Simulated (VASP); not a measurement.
# NaAcO2 (R-3m) in VASP: further runs

The runs below take NaAcO2 through single point, relaxation of shape and atoms at fixed volume, with PBEsol.

Program: VASP 6.6.1. These are calculated values, not measurements. Logs are shortened: lines on timing, memory, paths and dates and some standing lists are left out, and cuts for length are marked.

### Step 1. The cell of the first run

Symmetry: R-3m, No. 166, trigonal system. Conventional cell: a = 3.773 Å, b = 3.773 Å, c = 16.520 Å, α = 90.00°, β = 90.00°, γ = 120.00°. Within 3.6 Å of Na (site symmetry -3m) lie 6 O at 2.66 Å and 6 Ac at 3.51 Å. Within 3.3 Å of Ac (site symmetry -3m) lie 6 O at 2.50 Å. Within 3.3 Å of O (site symmetry 3m) lie 3 Ac at 2.50 Å and 3 Na at 2.66 Å and 3 O at 3.29 Å.

### Step 2. Single point, PBEsol (16.98 Å³/atom)

Input file INCAR:

```
PREC = Accurate
ENCUT = 520
EDIFF = 1E-7
ISMEAR = 0
SIGMA = 0.05
LREAL = F
LASPH = T
NELM = 100
ALGO = Normal
ISIF = 2
LWAVE = F
LCHARG = F
GGA = PS
NBANDS = 23
```

Input file KPOINTS:

```
regular mesh
0
Gamma
  8 8 8
```

Input file POSCAR:

```
NaAcO2
1.0
    1.8866981137      1.0892856638      5.5066646201
   -1.8866981137      1.0892856638      5.5066646201
    0.0000000000     -2.1785713276      5.5066646201
Na Ac O
1 1 2
Direct
    0.5000000000      0.5000000000      0.5000000000
    0.0000000000      0.0000000000      0.0000000000
    0.2587162069      0.2587162069      0.2587162069
    0.7412837931      0.7412837931      0.7412837931
```

Potentials or basis: VASP PAW PBE potentials, release 64 (Na_pv, Ac, O).

The run is started by

```bash
> cat potpaw_PBE.64/Na_pv/POTCAR potpaw_PBE.64/Ac/POTCAR potpaw_PBE.64/O/POTCAR > POTCAR
> mpirun -np 1 vasp_std > vasp.out
```

OUTCAR:

```text
PREC = Accurate
   ENCUT = 520
   EDIFF = 1E-7
   ISMEAR = 0
   LREAL = F
   LASPH = T
   NELM = 100
   ISIF = 2
   GGA = PS

 ion  position               nearest neighbor table
   1  0.500  0.500  0.500-
   2  0.000  0.000  0.000-   4 2.50   3 2.50   4 2.50   4 2.50   3 2.50   3 2.50
   3  0.259  0.259  0.259-   2 2.50   2 2.50   2 2.50
   4  0.741  0.741  0.741-   2 2.50   2 2.50   2 2.50

  LATTYP: Found a trigonal (rhomboedric) cell.
 ALAT       =     5.9219530788
 COS(alpha) =     0.7969958566

  Lattice vectors:

 A1 = (   1.8866981137,   1.0892856638,   5.5066646201)
 A2 = (  -1.8866981137,   1.0892856638,   5.5066646201)
 A3 = (   0.0000000000,  -2.1785713276,   5.5066646201)

Analysis of symmetry for initial positions (statically):
=====================================================================
 Subroutine PRICEL returns:
 Original cell was already a primitive cell.

 Routine SETGRP: Setting up the symmetry group for a
 trigonal (rhombohedral) supercell.

 Subroutine GETGRP returns: Found 12 space group operations
 (whereof 12 operations were pure point group operations)
 out of a pool of 12 trial point group operations.

The static configuration has the point symmetry D_3d.

Analysis of symmetry for dynamics (positions and initial velocities):
=====================================================================
 Subroutine PRICEL returns:
 Original cell was already a primitive cell.

 Routine SETGRP: Setting up the symmetry group for a
 trigonal (rhombohedral) supercell.

 Subroutine GETGRP returns: Found 12 space group operations
 (whereof 12 operations were pure point group operations)
 out of a pool of 12 trial point group operations.

The dynamic configuration has the point symmetry D_3d.

 Subroutine INISYM returns: Found 12 space group operations
 (whereof 12 operations are pure point group operations),
 and found     1 'primitive' translations

----------------------------------------------------------------------------------------

                                     Primitive cell

  volume of cell :      67.9022

  direct lattice vectors                    reciprocal lattice vectors
     1.886698114  1.089285664  5.506664620     0.265013251  0.153005472  0.060532710
    -1.886698114  1.089285664  5.506664620    -0.265013251  0.153005472  0.060532710
     0.000000000 -2.178571328  5.506664620     0.000000000 -0.306010943  0.060532710

  length of vectors
     5.921953079  5.921953079  5.921953079     0.311940549  0.311940549  0.311940549

  position of ions in fractional coordinates (direct lattice)
     0.500000000  0.500000000  0.500000000
     0.000000000  0.000000000  0.000000000
     0.258716207  0.258716207  0.258716207
     0.741283793  0.741283793  0.741283793

  ion indices of the primitive-cell ions
   primitive index   ion index
                 1           1
                 2           2
                 3           3
                 4           4

----------------------------------------------------------------------------------------

 KPOINTS: regular mesh

Automatic generation of k-mesh.
 Grid dimensions read from file:
 generate k-points for:    8    8    8

 Generating k-lattice:

  Cartesian coordinates                     Fractional coordinates (reciprocal lattice)
     0.033126656  0.019125684  0.007566589     0.125000000  0.000000000  0.000000000
    -0.033126656  0.019125684  0.007566589     0.000000000  0.125000000  0.000000000
     0.000000000 -0.038251368  0.007566589     0.000000000  0.000000000  0.125000000

  Length of vectors
     0.038992569  0.038992569  0.038992569

  Shift w.r.t. Gamma in fractional coordinates (k-lattice)
     0.000000000  0.000000000  0.000000000

 Subroutine IBZKPT returns following result:
 ===========================================

 Found     65 irreducible k-points:

 Following reciprocal coordinates:
            Coordinates               Weight
  0.000000  0.000000  0.000000      1.000000
  0.125000 -0.000000 -0.000000      6.000000
  0.250000 -0.000000 -0.000000      6.000000
  0.375000 -0.000000  0.000000      6.000000
  0.500000 -0.000000 -0.000000      3.000000
  0.125000  0.125000 -0.000000      6.000000
[... 16 lines left out ...]
  0.250000  0.125000  0.125000      6.000000
  0.375000  0.125000  0.125000      6.000000
 [... further k-points ...]
   k-points           NKPTS =     65   k-points in BZ     NKDIM =     65   number of bands    NBANDS=     23
   number of dos      NEDOS =    301   number of ions     NIONS =      4
   total plane-waves  NPLWV = 110592
   dimension x,y,z NGX =    48 NGY =   48 NGZ =   48
   dimension x,y,z NGXF=    96 NGYF=   96 NGZF=   96
   ions per type =               1   1   2
   NGX,Y,Z   is equivalent  to a cutoff of  13.47, 13.47, 13.47 a.u.
   NGXF,Y,Z  is equivalent  to a cutoff of  26.95, 26.95, 26.95 a.u.
 SYSTEM =  unknown system
   PREC   = accura    normal or accurate (medium, high low for compatibility)
   ISTART =      0    job   : 0-new  1-cont  2-samecut
   ICHARG =      2    charge: 1-file 2-atom 10-const
   ISPIN  =      1    spin polarized calculation?
   LNONCOLLINEAR =      F non collinear calculations
   LSORBIT =      F    spin-orbit coupling
   LASPH  =      T    aspherical Exc in radial PAW
   ENCUT  =  520.0 eV  38.22 Ry    6.18 a.u.  11.01 11.01 11.01*2*pi/ulx,y,z
   NELM   =    100;   NELMIN=  2; NELMDL= -5     # of ELM steps
   EDIFF  = 0.1E-06   stopping-criterion for ELM
   LREAL  =      F    real-space projection
   EDIFFG = 0.1E-05   stopping-criterion for IOM
   NSW    =      0    number of steps for IOM
   IBRION =     -1    ionic relax: 0-MD 1-quasi-New 2-CG
   NFREE  =      0    steps in history (QN), initial steepest desc. (CG)
   ISIF   =      2    stress and relaxation
   ISYM   =      2    0-nonsym 1-usesym 2-fastsym
   POTIM  = 0.5000    time-step for ionic-motion
   TEBEG  =    0.0;   TEEND  =   0.0 temperature during run
   PSTRESS=    0.0 pullay stress
   NELECT =      30.0000    total number of electrons
   NUPDOWN=      -1.0000    fix difference up-down
   EMIN   =  10.00;   EMAX   =-10.00  energy-range for DOS
[... 5 lines left out ...]
     AMIX     =   0.40;   BMIX     =  1.00
     AMIX_MAG =   1.60;   BMIX_MAG =  1.00
  volume/ion in A,a.u.               =      16.98       114.56
  Fermi-wavevector in a.u.,A,eV,Ry     =   1.246868  2.356239 21.152710  1.554680
  Thomas-Fermi vector in A             =   2.381026
   LORBIT       =      0    0 simple, 1 ext, 2 COOP (PROOUT), +10 PAW based schemes
   GGA     = PS    functional components
   LHFCALC =     F    Hartree Fock is set to
   AEXX    =    0.0000 exact exchange contribution
   IVDW    =     0    specifies the selected vdW correction
   LEPSILON=     F    determine dielectric tensor
   LRPA    =     F    only Hartree local field effects (RPA)
 non-spin polarized calculation
 Gauss-broadening in eV      SIGMA  =   0.05
  energy-cutoff  :      520.00
  volume of cell :       67.90
 maximum number of plane-waves:      1844
 NGX is ok and might be reduce to    48
   NGX = 23   NGY = 23   NGZ = 23

 number of electron      30.0000004 magnetization

 Free energy of the ion-electron system (eV)
  ---------------------------------------------------
  ext. energy  EPLUGINS =         0.00000000
  ---------------------------------------------------
  free energy    TOTEN  =       -26.50188855 eV

  energy without entropy =      -26.50188855  energy(sigma->0) =      -26.50188855

 E-fermi :   3.5380     XC(G=0): -10.0512

 val. band max:        3.2672749985   @ k =   0.5000  -0.0000  -0.0000
 cond. band min:       6.1857176781   @ k =   0.0000   0.0000   0.0000
 fundamental gap:      2.9184426796
 Fermi energy:         3.5379984334

 k-point     1 :       0.0000    0.0000    0.0000
  band No.  band energies     occupation
      1     -28.7762      2.00000
      2     -18.8869      2.00000
      3     -18.7921      2.00000
      4     -18.7921      2.00000
      5     -13.0065      2.00000
      6     -12.2834      2.00000
[... 15 lines left out ...]
     22      11.9597      0.00000
     23      12.3095      0.00000

 k-point     2 :       0.1250   -0.0000   -0.0000
  band No.  band energies     occupation
      1     -28.7512      2.00000
      2     -18.8848      2.00000
      3     -18.7969      2.00000
      4     -18.7931      2.00000
      5     -12.9400      2.00000
      6     -12.4728      2.00000
[... 15 lines left out ...]
     22      11.9296      0.00000
     23      12.0541      0.00000

 k-point     3 :       0.2500   -0.0000   -0.0000
  band No.  band energies     occupation
      1     -28.6900      2.00000
      2     -18.8799      2.00000
      3     -18.8085      2.00000
      4     -18.7955      2.00000
      5     -12.9691      2.00000
      6     -12.6880      2.00000
[... 15 lines left out ...]
     22      11.9573      0.00000
     23      12.1689      0.00000

 k-point     4 :       0.3750   -0.0000    0.0000
  band No.  band energies     occupation
      1     -28.6275      2.00000
      2     -18.8751      2.00000
      3     -18.8202      2.00000
      4     -18.7979      2.00000
      5     -13.3551      2.00000
      6     -12.4713      2.00000
[... 15 lines left out ...]
     22      12.0900      0.00000
     23      12.2713      0.00000

 k-point     5 :       0.5000   -0.0000   -0.0000
  band No.  band energies     occupation
      1     -28.6012      2.00000
      2     -18.8732      2.00000
      3     -18.8250      2.00000
      4     -18.7989      2.00000
      5     -13.5152      2.00000
      6     -12.3559      2.00000
[... 434 lines left out ...]
 k-point    22 :       0.1250    0.1250    0.1250
  band No.  band energies     occupation
      1     -28.7762      2.00000
      2     -18.8860      2.00000
      3     -18.7921      2.00000
      4     -18.7921      2.00000
      5     -13.0263      2.00000
      6     -12.2664      2.00000
[... 15 lines left out ...]
     22      11.9411      0.00000
     23      11.9411      0.00000

 k-point    23 :       0.2500    0.1250    0.1250
  band No.  band energies     occupation
      1     -28.7512      2.00000
      2     -18.8837      2.00000
      3     -18.7970      2.00000
      4     -18.7931      2.00000
      5     -12.9663      2.00000
      6     -12.4533      2.00000
[... 15 lines left out ...]
     22      11.8150      0.00000
     23      11.9173      0.00000

 k-point    24 :       0.3750    0.1250    0.1250
  band No.  band energies     occupation
      1     -28.6899      2.00000
      2     -18.8791      2.00000
      3     -18.8088      2.00000
      4     -18.7955      2.00000
      5     -12.9534      2.00000
      6     -12.7151      2.00000
[... 15 lines left out ...]
     22      11.9252      0.00000
     23      12.1476      0.00000

 [... further k-points ...]

------------------------ aborting loop because EDIFF is reached ----------------------------------------

  FORCE on cell =-STRESS in cart. coord.  units (eV):
  Direction    XX          YY          ZZ          XY          YZ          ZX
  --------------------------------------------------------------------------------------
  -------------------------------------------------------------------------------------
  Total        0.4739234      0.4739234      0.4525151      0.0000000      0.0000000      0.0000000
  in kB       11.1823904     11.1823904     10.6772539      0.0000000      0.0000000      0.0000000
  external PRESSURE =      11.0140115 kB  Pullay stress =       0.0000000 kB

 VOLUME and BASIS-vectors are now :
 -----------------------------------------------------------------------------
  energy-cutoff  :      520.00
  volume of cell :       67.90
      direct lattice vectors                 reciprocal lattice vectors
     1.886698114  1.089285664  5.506664620     0.265013251  0.153005472  0.060532710
    -1.886698114  1.089285664  5.506664620    -0.265013251  0.153005472  0.060532710
     0.000000000 -2.178571328  5.506664620     0.000000000 -0.306010943  0.060532710

 POSITION                                       TOTAL-FORCE (eV/Angst)
 -----------------------------------------------------------------------------------
      0.00000      0.00000      8.26000         0.000000      0.000000      0.000000
      0.00000      0.00000      0.00000         0.000000      0.000000      0.000000
      0.00000      0.00000      4.27399         0.000000     -0.000000      0.000523
      0.00000      0.00000     12.24600         0.000000      0.000000     -0.000523
 -----------------------------------------------------------------------------------
    total drift:                                0.000000     -0.000000      0.000000

  FREE ENERGIE OF THE ION-ELECTRON SYSTEM (eV)
  ---------------------------------------------------
  free  energy   TOTEN  =       -26.5018885550 eV

  energy  without entropy=      -26.5018885550  energy(sigma->0) =      -26.50188855
```

It took 4.1 min on 1 thread of AMD EPYC 9R45 (Zen 5), shared host; peak memory 0.37 GiB.

What came out:

```yaml
Free_energy: -26.5019 eV
Pressure: 1.1 GPa
Band_gap_on_the_k_mesh: 2.92 eV (least direct gap 3.66 eV)
```

Levels at points of the mesh, in eV from the valence-band top:
| k point | band 12 | band 13 | band 14 | band 15 | band 16 | band 17 | band 18 | band 19 |
| --- | --- | --- | --- | --- | --- | --- | --- | --- |
| (0.00, 0.00, 0.00) | -2.22 | -0.88 | -0.75 | -0.75 | 2.92 | 6.20 | 6.20 | 6.34 |
| (0.50, 0.00, 0.00) | -1.75 | -1.08 | -0.27 | 0.00 | 4.47 | 5.88 | 6.29 | 7.53 |
| (0.50, 0.50, 0.00) | -1.16 | -0.83 | -0.38 | -0.31 | 4.03 | 5.86 | 6.78 | 7.35 |
| (0.50, 0.50, 0.50) | -2.04 | -1.95 | -0.83 | -0.83 | 4.91 | 5.61 | 6.20 | 6.35 |

Caveat: the PAW data sets were made with another functional, which shifts forces and pressure a little; spin-orbit coupling is left out, which moves the levels of the heavy elements. A k mesh can miss the band edges.

### Step 3. Relaxation of shape and atoms at fixed volume, PBEsol (16.98 Å³/atom)

Input file INCAR:

```
SYSTEM = NaAcO2
ALGO = Normal
EDIFF = 1E-6
EDIFFG = -0.01
ENCUT = 600
GGA = PS
IBRION = 2
ISIF = 4
ISMEAR = 0
LASPH = .True.
LCHARG = .False.
LREAL = .False.
LWAVE = .False.
NELM = 100
NSW = 60
PREC = Accurate
SIGMA = 0.05
```

Input file KPOINTS:

```
k-points
0
Gamma
  8 8 8
  0 0 0
```

Input file POSCAR:

```
NaAcO2
1.0
    1.8795674282      1.0851687606      5.5485261430
   -1.8795674282      1.0851687606      5.5485261430
    0.0000000000     -2.1703375213      5.5485261430
Na Ac O
1 1 2
Direct
    0.5000000000      0.5000000000      0.5000000000
    0.0000000000      0.0000000000      0.0000000000
    0.2597143960      0.2597143960      0.2597143960
    0.7402856040      0.7402856040      0.7402856040
```

Potentials or basis: VASP PAW PBE potentials, release 64 (Na_pv, Ac, O).

The run is started by

```bash
> cat potpaw_PBE.64/Na_pv/POTCAR potpaw_PBE.64/Ac/POTCAR potpaw_PBE.64/O/POTCAR > POTCAR
> mpirun -np 1 vasp_std > vasp.out
```

Wall time 6.5 min (1 thread of Intel Xeon Platinum 8488C (Sapphire Rapids), shared host); peak memory 0.43 GiB.

The run converged. Its results:

| Item | Value |
| --- | --- |
| Free energy | -26.5055 eV |
| Energy gained by relaxing | 1.0 meV/atom |
| Ionic steps | 3 |
| Pressure after relaxing | 1.0 GPa |
| Largest force after relaxing | 0.005 eV/Å |
| Band gap on the k mesh | 2.92 eV (least direct gap 3.67 eV) |

Forces in eV/Å, atoms in the order of the input:
```
Na   0.000  0.000  0.000
Ac   0.000  0.000  0.000
O    0.000  0.000  0.005
O    0.000  0.000 -0.005
```

Stress tensor (GPa, compression positive):
```
1.06 0.00 0.00
0.00 1.06 0.00
0.00 0.00 0.96
```

The path:
| step | energy change (eV) | largest force (eV/Å) | pressure (GPa) | volume (Å³) |
| --- | --- | --- | --- | --- |
| 1 | 0.0000 | 0.1580 | 1.97 | 67.90 |
| 2 | -0.0029 | 0.0854 | 1.53 | 67.90 |
| 3 | -0.0041 | 0.0052 | 1.03 | 67.90 |

Final structure:
```yaml
crystal:
  lattice:
    - [1.88639, 1.08911, 5.50848]
    - [-1.88639, 1.08911, 5.50848]
    - [0.00000, -2.17821, 5.50848]
  atoms:
    - { symbol: Na, position: [0.50000, 0.50000, 0.50000] }
    - { symbol: Ac, position: [0.00000, 0.00000, 0.00000] }
    - { symbol: O, position: [0.25868, 0.25868, 0.25868] }
    - { symbol: O, position: [0.74132, 0.74132, 0.74132] }
```

Levels at points of the mesh, in eV from the valence-band top:
| k point | band 11 | band 12 | band 13 | band 14 | band 15 | band 16 | band 17 | band 18 | band 19 |
| --- | --- | --- | --- | --- | --- | --- | --- | --- | --- |
| (0.00, 0.00, 0.00) | -2.22 | -2.22 | -0.88 | -0.75 | -0.75 | 2.92 | 6.20 | 6.20 | 6.34 |
| (0.50, 0.00, 0.00) | -1.89 | -1.75 | -1.08 | -0.27 | 0.00 | 4.47 | 5.89 | 6.30 | 7.53 |
| (0.50, 0.50, 0.00) | -1.78 | -1.16 | -0.83 | -0.39 | -0.31 | 4.03 | 5.86 | 6.78 | 7.35 |
| (0.50, 0.50, 0.50) | -2.15 | -2.04 | -1.95 | -0.83 | -0.83 | 4.91 | 5.61 | 6.20 | 6.38 |

Caveat: the PAW data sets were made with another functional, which shifts forces and pressure a little; spin-orbit coupling is left out, which moves the levels of the heavy elements.
